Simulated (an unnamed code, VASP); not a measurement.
# Two plane-wave programs on SrTiO3

```
Sr Ti O
1.0
    -2.69925    2.69925    3.81843
     2.69925   -2.69925    3.81843
     2.69925    2.69925   -3.81843
Sr Ti O
2 2 6
Direct
  0.75000 0.25000 0.50000
  0.25000 0.75000 0.50000
  0.00000 0.00000 0.00000
  0.50000 0.50000 0.00000
  0.25000 0.25000 0.00000
  0.75000 0.75000 0.00000
  0.72087 0.22087 0.94174
  0.22087 0.27913 0.50000
  0.27913 0.77913 0.05826
  0.77913 0.72087 0.50000
```

Change from the starting cell: volume scaled by 0.94, ions relaxed.

Alike in both runs: functional PBE; k mesh 8 × 8 × 8; occupations fermi-dirac, width 0.02 eV; no spin polarisation.

The unnamed code relaxed the structure, and its values are those at the end. VASP's run is a single point on that final structure, the one shown.

```csv
,VASP,unnamed code
version,VASP 6.6.1,unnamed code
potentials or method,"VASP PAW PBE potentials, release 64 (Sr_sv, Ti_sv, O)","plane-wave PAW, scalar-relativistic"
plane-wave cutoff (eV),520,420
valence electrons in the cell,80,80
```

```csv
,VASP,unnamed code,unnamed code less VASP
gap on the k mesh at the Fermi level (eV),2.14,2.17,+0.033
pressure (GPa),19.3,18.5,-0.84
rms of the force components (eV/Å),0.005,0.001,-0.0043
```

The unnamed code's warnings: stress scf threshold loose.

How long it took:

|  | unnamed code | VASP |
| --- | --- | --- |
| wall time | 8.4 s | not given |
| run on | 4 threads | 1 core |
| processor | AMD EPYC 9R45 (Zen 5) | AMD EPYC 9R14 (Zen 4) |
| launch command | `dft run input.yaml --threads 4 --pin off --max-ram 8192MiB --backend cpu --events-out ev --progress --plain --runs-dir out` | `mpirun -np 1 vasp_std > vasp.out` |

Each run was timed once on a shared host, so it is rough. The unnamed code's time covers its whole relaxation, of 5 steps. The unnamed code was a development build. These times show the scale of the cost.
